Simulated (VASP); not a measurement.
Set up this calculation in VASP 6.6.1, as the native input.

```yaml
Task: single point
Functional: PBE
Potentials_or_basis: VASP PAW PBE potentials, release 64 (Co, Sn_d)
Cutoff: 520 eV
k_mesh: 12 × 12 × 8
Occupations: gaussian, width 0.1 eV
Spin: no spin polarisation
Dipole_correction: no
Further_INCAR_settings: ALGO = Fast; EDIFF = 1e-07; NBANDS = 44
```

The structure of CoSn lies in POSCAR:

```
CoSn
1.0
    5.1906533012      0.0000000000      0.0000000000
   -2.5953266506      4.4952376211      0.0000000000
    0.0000000000      0.0000000000      4.2741188138
Co Sn
3 3
Direct
    0.0000000000      0.5000000000      0.0000000000
    0.5000000000      0.5000000000      0.0000000000
    0.5000000000      0.0000000000      0.0000000000
    0.6666666667      0.3333333333      0.5000000000
    0.3333333333      0.6666666667      0.5000000000
    0.0000000000      0.0000000000      0.0000000000
```

This cell differs from its parent crystal: biaxial strain in the a-b plane: -2.0 %, then relaxed in part.

These files were run (other wordings do the same):

INCAR

```
SYSTEM = CoSn
PREC     = Accurate       ! precision mode
ENCUT    = 520            ! plane-wave cutoff, eV
EDIFF    = 1E-7           ! SCF threshold, eV
ISMEAR   = 0              ! smearing method
SIGMA    = 0.1            ! smearing width, eV
LREAL    = .False.        ! projectors in reciprocal space
LASPH    = .True.         ! aspherical terms in the spheres
NELM     = 60             ! most SCF steps
ALGO     = Fast           ! electronic algorithm
ISIF     = 2              ! what is computed and relaxed
LWAVE    = .False.        ! write WAVECAR
LCHARG   = .False.        ! write CHGCAR
GGA      = PE             ! functional
NBANDS   = 44             ! bands
```

KPOINTS

```
regular mesh
0
Gamma
  12 12 8
  0 0 0
```

Potentials or basis: VASP PAW PBE potentials, release 64 (Co, Sn_d).

Run with:

```console
$ cat potpaw_PBE.64/Co/POTCAR potpaw_PBE.64/Sn_d/POTCAR > POTCAR
$ mpirun -np 1 vasp_std > vasp.out
```

Results of the run:

* Pressure: 4.2 GPa
* Band gap on the k mesh: zero (an odd number of electrons rules out a gap without spin polarisation)

Caveat: the cell differs from its parent crystal (biaxial strain in the a-b plane: -2.0 %, then relaxed in part); the cell stands under pressure; spin-orbit coupling is left out, which moves the levels of the heavy elements; the run has no spin polarisation.

Wall time 5.7 min on 1 thread of Intel(R) Xeon(R) 6975P-C (Granite Rapids), on a shared host, peak memory 0.45 GiB.
